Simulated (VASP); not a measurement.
# LiFeN (P-6m2) in VASP: notebook

The runs below take LiFeN through single point, with PBEsol.

Everything below comes from runs of VASP 6.6.1. Logs are shortened: lines on timing, memory, paths and dates and some standing lists are left out, and cuts for length are marked.

## (1) The cell of the first run

It takes space group P-6m2 (No. 187, hexagonal). The conventional cell has a = 3.037 Å, b = 3.037 Å, c = 4.061 Å, α = 90.00°, β = 90.00°, γ = 120.00°. Li (site symmetry -6m2) has 2 N at 2.03 Å and 6 Fe at 2.68 Å within 2.7 Å. Fe (site symmetry -6m2) has 3 N at 1.75 Å within 2.3 Å. N (site symmetry -6m2) has 3 Fe at 1.75 Å and 2 Li at 2.03 Å within 2.3 Å.

## (2) Single point, PBEsol, collinear spin, ferromagnetic start

File INCAR:

```
SYSTEM = LiFeN
ALGO = Normal
EDIFF = 1E-7
ENCUT = 520
GGA = PS
ISIF = 2
ISMEAR = -1
ISPIN = 2
LASPH = .True.
LCHARG = .True.
LELF = .True.
LMAXMIX = 4
LORBIT = 11
LREAL = .False.
LVHAR = .True.
LWAVE = .False.
MAGMOM = 0 3.5 0
NBANDS = 19
NELM = 150
PREC = Accurate
SIGMA = 0.15
```

File KPOINTS:

```
k-points
0
Gamma
  9 9 6
  0 0 0
```

File POSCAR:

```
LiFeN
1.0
    3.0373046887      0.0000000000      0.0000000000
   -1.5186523443      2.6303836395      0.0000000000
    0.0000000000      0.0000000000      4.0607165003
Li Fe N
1 1 1
Direct
    0.3333333333      0.6666666667      0.0000000000
    0.6666666667      0.3333333333      0.5000000000
    0.3333333333      0.6666666667      0.5000000000
```

Potentials or basis: VASP PAW PBE potentials, release 64 (Li_sv, Fe, N).

On the command line:

```console
$ cat potpaw_PBE.64/Li_sv/POTCAR potpaw_PBE.64/Fe/POTCAR potpaw_PBE.64/N/POTCAR > POTCAR
$ mpirun -np 1 vasp_std > vasp.out
```

OUTCAR:

```text
SYSTEM = LiFeN
   EDIFF = 1E-7
   ENCUT = 520
   GGA = PS
   ISIF = 2
   ISMEAR = -1
   ISPIN = 2
   LASPH = .True.
   LORBIT = 11
   LREAL = .False.
   NELM = 150
   PREC = Accurate

 ion  position               nearest neighbor table
   1  0.333  0.667  0.000-   3 2.03   3 2.03   2 2.68   2 2.68   2 2.68   2 2.68   2 2.68   2 2.68

   2  0.667  0.333  0.500-   3 1.75   3 1.75   3 1.75   1 2.68   1 2.68   1 2.68   1 2.68   1 2.68
                             1 2.68
   3  0.333  0.667  0.500-   2 1.75   2 1.75   2 1.75   1 2.03   1 2.03

  LATTYP: Found a hexagonal cell.
 ALAT       =     3.0373046887
 C/A-ratio  =     1.3369473650

  Lattice vectors:

 A1 = (   3.0373046887,   0.0000000000,   0.0000000000)
 A2 = (  -1.5186523443,   2.6303836395,   0.0000000000)
 A3 = (   0.0000000000,   0.0000000000,   4.0607165003)

Analysis of symmetry for initial positions (statically):
=====================================================================
 Subroutine PRICEL returns:
 Original cell was already a primitive cell.

 Routine SETGRP: Setting up the symmetry group for a
 hexagonal supercell.

 Subroutine GETGRP returns: Found 12 space group operations
 (whereof 12 operations were pure point group operations)
 out of a pool of 24 trial point group operations.

The static configuration has the point symmetry D_3h.

Analysis of symmetry for dynamics (positions and initial velocities):
=====================================================================
 Subroutine PRICEL returns:
 Original cell was already a primitive cell.

 Routine SETGRP: Setting up the symmetry group for a
 hexagonal supercell.

 Subroutine GETGRP returns: Found 12 space group operations
 (whereof 12 operations were pure point group operations)
 out of a pool of 24 trial point group operations.

The dynamic configuration has the point symmetry D_3h.

Analysis of structural, dynamic, and magnetic symmetry:
=====================================================================
 Subroutine PRICEL returns:
 Original cell was already a primitive cell.

 Routine SETGRP: Setting up the symmetry group for a
 hexagonal supercell.

 Subroutine GETGRP returns: Found 12 space group operations
 (whereof 12 operations were pure point group operations)
 out of a pool of 24 trial point group operations.

The overall configuration has the point symmetry D_3h.

 Subroutine INISYM returns: Found 12 space group operations
 (whereof 12 operations are pure point group operations),
 and found     1 'primitive' translations

----------------------------------------------------------------------------------------

                                     Primitive cell

  volume of cell :      32.4422

  direct lattice vectors                    reciprocal lattice vectors
     3.037304689  0.000000000  0.000000000     0.329239277  0.190086340  0.000000000
    -1.518652344  2.630383640  0.000000000     0.000000000  0.380172681  0.000000000
     0.000000000  0.000000000  4.060716500     0.000000000  0.000000000  0.246261959

  length of vectors
     3.037304689  3.037305226  4.060716500     0.380172748  0.380172681  0.246261959

  position of ions in fractional coordinates (direct lattice)
     0.333333333  0.666666667  0.000000000
     0.666666667  0.333333333  0.500000000
     0.333333333  0.666666667  0.500000000

  ion indices of the primitive-cell ions
   primitive index   ion index
                 1           1
                 2           2
                 3           3

----------------------------------------------------------------------------------------

 KPOINTS: k-points

Automatic generation of k-mesh.
 Grid dimensions read from file:
 generate k-points for:    9    9    6

 Generating k-lattice:

  Cartesian coordinates                     Fractional coordinates (reciprocal lattice)
     0.036582142  0.021120704  0.000000000     0.111111111  0.000000000  0.000000000
     0.000000000  0.042241409  0.000000000     0.000000000  0.111111111  0.000000000
     0.000000000  0.000000000  0.041043660     0.000000000  0.000000000  0.166666667

  Length of vectors
     0.042241416  0.042241409  0.041043660

  Shift w.r.t. Gamma in fractional coordinates (k-lattice)
     0.000000000  0.000000000  0.000000000

 Subroutine IBZKPT returns following result:
 ===========================================

 Found     48 irreducible k-points:

 Following reciprocal coordinates:
            Coordinates               Weight
  0.000000  0.000000  0.000000      1.000000
  0.111111  0.000000  0.000000      6.000000
  0.222222  0.000000  0.000000      6.000000
  0.333333  0.000000  0.000000      6.000000
  0.444444  0.000000  0.000000      6.000000
  0.111111  0.111111  0.000000      6.000000
[... 16 lines left out ...]
  0.333333  0.222222  0.166667     24.000000
  0.333333  0.333333  0.166667      4.000000
 [... further k-points ...]
   k-points           NKPTS =     48   k-points in BZ     NKDIM =     48   number of bands    NBANDS=     19
   number of dos      NEDOS =    301   number of ions     NIONS =      3
   total plane-waves  NPLWV =  17280
   dimension x,y,z NGX =    24 NGY =   24 NGZ =   30
   dimension x,y,z NGXF=    48 NGYF=   48 NGZF=   60
   ions per type =               1   1   1
   NGX,Y,Z   is equivalent  to a cutoff of  13.14, 13.14, 12.28 a.u.
   NGXF,Y,Z  is equivalent  to a cutoff of  26.27, 26.27, 24.56 a.u.
 SYSTEM =  LiFeN
   PREC   = accura    normal or accurate (medium, high low for compatibility)
   ISTART =      0    job   : 0-new  1-cont  2-samecut
   ICHARG =      2    charge: 1-file 2-atom 10-const
   ISPIN  =      2    spin polarized calculation?
   LNONCOLLINEAR =      F non collinear calculations
   LSORBIT =      F    spin-orbit coupling
   LASPH  =      T    aspherical Exc in radial PAW
   ENCUT  =  520.0 eV  38.22 Ry    6.18 a.u.   5.65  5.65  7.55*2*pi/ulx,y,z
   NELM   =    150;   NELMIN=  2; NELMDL= -5     # of ELM steps
   EDIFF  = 0.1E-06   stopping-criterion for ELM
   LREAL  =      F    real-space projection
   EDIFFG = 0.1E-05   stopping-criterion for IOM
   NSW    =      0    number of steps for IOM
   IBRION =     -1    ionic relax: 0-MD 1-quasi-New 2-CG
   NFREE  =      0    steps in history (QN), initial steepest desc. (CG)
   ISIF   =      2    stress and relaxation
   ISYM   =      2    0-nonsym 1-usesym 2-fastsym
   POTIM  = 0.5000    time-step for ionic-motion
   TEBEG  =    0.0;   TEEND  =   0.0 temperature during run
   PSTRESS=    0.0 pullay stress
   NELECT =      16.0000    total number of electrons
   NUPDOWN=      -1.0000    fix difference up-down
   EMIN   =  10.00;   EMAX   =-10.00  energy-range for DOS
   EFERMI =   0.00;   METHOD = LEGACY
   ISMEAR =    -1;   SIGMA  =   0.15  broadening in eV -4-tet -1-fermi 0-gaus
   EFERMI_NEDOS =   21; number of points for ismear=-14 and -15
   IALGO  =     38    algorithm
   IMIX   =      4    mixing-type and parameters
     AMIX     =   0.40;   BMIX     =  1.00
     AMIX_MAG =   1.60;   BMIX_MAG =  1.00
  volume/ion in A,a.u.               =      10.81        72.98
  Fermi-wavevector in a.u.,A,eV,Ry     =   1.293436  2.444239 22.762213  1.672975
  Thomas-Fermi vector in A             =   2.425081
   LORBIT       =     11    0 simple, 1 ext, 2 COOP (PROOUT), +10 PAW based schemes
   GGA     = PS    functional components
   LHFCALC =     F    Hartree Fock is set to
   AEXX    =    0.0000 exact exchange contribution
   IVDW    =     0    specifies the selected vdW correction
   LEPSILON=     F    determine dielectric tensor
   LRPA    =     F    only Hartree local field effects (RPA)
 spin polarized calculation
  energy-cutoff  :      520.00
  volume of cell :       32.44
 maximum number of plane-waves:       894
 NGX is ok and might be reduce to    24

 number of electron      15.9999990 magnetization       0.0028498

 number of electron      15.9999990 magnetization      -0.0001912

 Free energy of the ion-electron system (eV)
  ---------------------------------------------------
  ext. energy  EPLUGINS =         0.00000000
  ---------------------------------------------------
  free energy    TOTEN  =       -20.18030527 eV

  energy without entropy =      -20.03251241  energy(sigma->0) =      -20.10640884

 E-fermi :   4.1881     XC(G=0): -10.6711

 val. band max:        4.1873169062   @ k =   0.3333   0.0000   0.1667
 cond. band min:       4.1937598148   @ k =   0.3333   0.1111   0.5000
 fundamental gap:      0.0064429086
 Fermi energy:         4.1880664942

 spin component 1

 k-point     1 :       0.0000    0.0000    0.0000
  band No.  band energies     occupation
      1     -40.8158      1.00000
      2     -12.4537      1.00000
      3      -2.5409      1.00000
      4      -2.5409      1.00000
      5      -1.0424      1.00000
      6       1.3214      1.00000
[... 11 lines left out ...]
     18      22.6482      0.00000
     19      24.3050      0.00000

 k-point     2 :       0.1111    0.0000    0.0000
  band No.  band energies     occupation
      1     -40.8140      1.00000
      2     -12.3229      1.00000
      3      -2.6457      1.00000
      4      -2.3730      1.00000
      5      -1.0961      1.00000
      6       1.4267      1.00000
[... 11 lines left out ...]
     18      22.6425      0.00000
     19      23.9497      0.00000

 k-point     3 :       0.2222    0.0000    0.0000
  band No.  band energies     occupation
      1     -40.8093      1.00000
      2     -11.9816      1.00000
      3      -2.8382      1.00000
      4      -1.9010      1.00000
      5      -1.2114      1.00000
      6       1.6983      1.00000
[... 434 lines left out ...]
      1     -40.7991      1.00000
      2     -11.2125      1.00000
      3      -2.1970      1.00000
      4      -1.2718      1.00000
      5      -0.7941      1.00000
      6       1.9303      1.00000
[... 11 lines left out ...]
     18      21.3730      0.00000
     19      24.9297      0.00000

 k-point    24 :       0.3333    0.3333    0.1667
  band No.  band energies     occupation
      1     -40.7982      1.00000
      2     -11.1453      1.00000
      3      -1.5683      1.00000
      4      -1.2440      1.00000
      5      -1.1575      1.00000
      6       1.5325      1.00000
[... 11 lines left out ...]
     18      21.6782      0.00000
     19      25.2324      0.00000

 [... further k-points ...]

 spin component 2

 k-point     1 :       0.0000    0.0000    0.0000
  band No.  band energies     occupation
      1     -40.8158      1.00000
      2     -12.4537      1.00000
      3      -2.5410      1.00000
      4      -2.5410      1.00000
      5      -1.0424      1.00000
      6       1.3213      1.00000
[... 11 lines left out ...]
     18      22.6483      0.00000
     19      24.3050      0.00000

 k-point     2 :       0.1111    0.0000    0.0000
  band No.  band energies     occupation
      1     -40.8140      1.00000
      2     -12.3229      1.00000
      3      -2.6458      1.00000
      4      -2.3731      1.00000
      5      -1.0962      1.00000
      6       1.4266      1.00000
[... 11 lines left out ...]
     18      22.6425      0.00000
     19      23.9499      0.00000

 k-point     3 :       0.2222    0.0000    0.0000
  band No.  band energies     occupation
      1     -40.8093      1.00000
      2     -11.9817      1.00000
      3      -2.8382      1.00000
      4      -1.9011      1.00000
      5      -1.2115      1.00000
      6       1.6982      1.00000
[... 434 lines left out ...]
      1     -40.7991      1.00000
      2     -11.2125      1.00000
      3      -2.1970      1.00000
      4      -1.2718      1.00000
      5      -0.7942      1.00000
      6       1.9301      1.00000
[... 11 lines left out ...]
     18      21.3730      0.00000
     19      24.9297      0.00000

 k-point    24 :       0.3333    0.3333    0.1667
  band No.  band energies     occupation
      1     -40.7982      1.00000
      2     -11.1453      1.00000
      3      -1.5683      1.00000
      4      -1.2441      1.00000
      5      -1.1575      1.00000
      6       1.5323      1.00000
[... 11 lines left out ...]
     18      21.6782      0.00000
     19      25.2323      0.00000

 [... further k-points ...]

------------------------ aborting loop because EDIFF is reached ----------------------------------------

  FORCE on cell =-STRESS in cart. coord.  units (eV):
  Direction    XX          YY          ZZ          XY          YZ          ZX
  --------------------------------------------------------------------------------------
  -------------------------------------------------------------------------------------
  Total        1.4134081      1.4134088      0.4148231      0.0000000      0.0000000     -0.0000000
  in kB       69.8020264     69.8020593     20.4862952      0.0000000      0.0000000     -0.0000000
  external PRESSURE =      53.3634603 kB  Pullay stress =       0.0000000 kB

 VOLUME and BASIS-vectors are now :
 -----------------------------------------------------------------------------
  energy-cutoff  :      520.00
  volume of cell :       32.44
      direct lattice vectors                 reciprocal lattice vectors
     3.037304689  0.000000000  0.000000000     0.329239277  0.190086340  0.000000000
    -1.518652344  2.630383640  0.000000000     0.000000000  0.380172681  0.000000000
     0.000000000  0.000000000  4.060716500     0.000000000  0.000000000  0.246261959

 POSITION                                       TOTAL-FORCE (eV/Angst)
 -----------------------------------------------------------------------------------
     -0.00000      1.75359      0.00000         0.000000     -0.000000      0.000000
      1.51865      0.87679      2.03036         0.000000      0.000000      0.000000
     -0.00000      1.75359      2.03036        -0.000000      0.000000      0.000000
 -----------------------------------------------------------------------------------
    total drift:                               -0.000002      0.000008      0.000000

  FREE ENERGIE OF THE ION-ELECTRON SYSTEM (eV)
  ---------------------------------------------------
  free  energy   TOTEN  =       -20.1803052710 eV

  energy  without entropy=      -20.0325124062  energy(sigma->0) =      -20.10640884

 total charge

# of ion       s       p       d       tot
------------------------------------------
    1        2.030   0.083   0.000   2.113
    2        0.572   0.698   6.599   7.869
    3        1.268   2.475   0.000   3.743
--------------------------------------------------
tot          3.871   3.255   6.599  13.725

 magnetization (x)

# of ion       s       p       d       tot
------------------------------------------
    1        0.000   0.000   0.000   0.000
    2       -0.000  -0.000  -0.000  -0.000
    3       -0.000   0.000   0.000   0.000
--------------------------------------------------
tot         -0.000  -0.000  -0.000  -0.000
```

Wall time 35 s (1 thread of Intel Xeon 8481C, shared host); peak memory 0.19 GiB.

Results:

* Free energy: -20.1803 eV
* Band gap on the k mesh: zero (filled and empty bands overlap)
* Net moment: 0.00 μB per cell
* Valence electrons inside the program's atomic spheres: Li 2.11; Fe 7.87; N 3.74

Caveat: the cutoff is under 1.25 times the usual one of these potentials, so pressure, stress and relaxed cells hold a basis-set (Pulay) error; the moments typed at the start vanished in this run; the PAW data sets were made with another functional, which shifts forces and pressure a little. With open d or f shells a metallic result of PBEsol can be an artefact of self-interaction; +U or a hybrid may open a gap.

## (3) Single point, PBEsol, collinear spin, ferromagnetic start

This run uses another cell than the first one, of 11.04 Å³/atom.

File INCAR:

```
ALGO = Normal
EDIFF = 1E-6
ENCUT = 520
GGA = PS
ISIF = 2
ISMEAR = -1
ISPIN = 2
LASPH = T
LCHARG = T
LELF = T
LMAXMIX = 4
LORBIT = 11
LREAL = F
LVHAR = T
LWAVE = F
MAGMOM = 0 3.5 0
NBANDS = 19
NELM = 150
PREC = Accurate
SIGMA = 0.15
```

File KPOINTS:

```
k-points
0
Gamma
  9 9 6
```

File POSCAR:

```
LiFeN
1.0
    3.0586948631      0.0000000000      0.0000000000
   -1.5293474315      2.6489080783      0.0000000000
    0.0000000000      0.0000000000      4.0893140376
Li Fe N
1 1 1
Direct
    0.3333333333      0.6666666667      0.0000000000
    0.6666666667      0.3333333333      0.5000000000
    0.3333333333      0.6666666667      0.5000000000
```

Potentials or basis: VASP PAW PBE potentials, release 64 (Li_sv, Fe, N).

On the command line:

```console
$ cat potpaw_PBE.64/Li_sv/POTCAR potpaw_PBE.64/Fe/POTCAR potpaw_PBE.64/N/POTCAR > POTCAR
$ mpirun -np 1 vasp_std > vasp.out
```

It took 36 s on 1 thread of Intel Xeon 8481C, shared host; peak memory 0.19 GiB.

The run converged. Its results:

- Free energy: -20.1964 eV
- Band gap on the k mesh: zero (filled and empty bands overlap)
- Net moment: 0.00 μB per cell
- Valence electrons inside the program's atomic spheres: Li 2.11; Fe 7.81; N 3.73

Levels at points of the mesh, in eV from the Fermi level:
Spin up:
```
           k point  band 5  band 6  band 7  band 8  band 9  band 10  band 11  band 12
(0.00, 0.00, 0.00)   -5.12   -2.80   -0.84   -0.84    2.39     3.95     3.95     8.41
(0.00, 0.00, 0.50)   -5.61   -1.16   -0.90   -0.90    2.39     4.00     4.00     4.98
```
Spin down:
```csv
k point,band 6,band 7,band 8,band 9,band 10,band 11
"(0.00, 0.00, 0.00)",-2.80,-0.84,-0.84,2.39,3.95,3.95
"(0.00, 0.00, 0.50)",-1.16,-0.90,-0.90,2.39,4.00,4.00
```

Caveat: the cutoff is under 1.25 times the usual one of these potentials, so pressure, stress and relaxed cells hold a basis-set (Pulay) error; the moments typed at the start vanished in this run; the PAW data sets were made with another functional, which shifts forces and pressure a little. With open d or f shells a metallic result of PBEsol can be an artefact of self-interaction; +U or a hybrid may open a gap.

(Part 1 of 2 ends here.)

The gap in the log of VASP goes by the Fermi energy; the results here count the filled bands.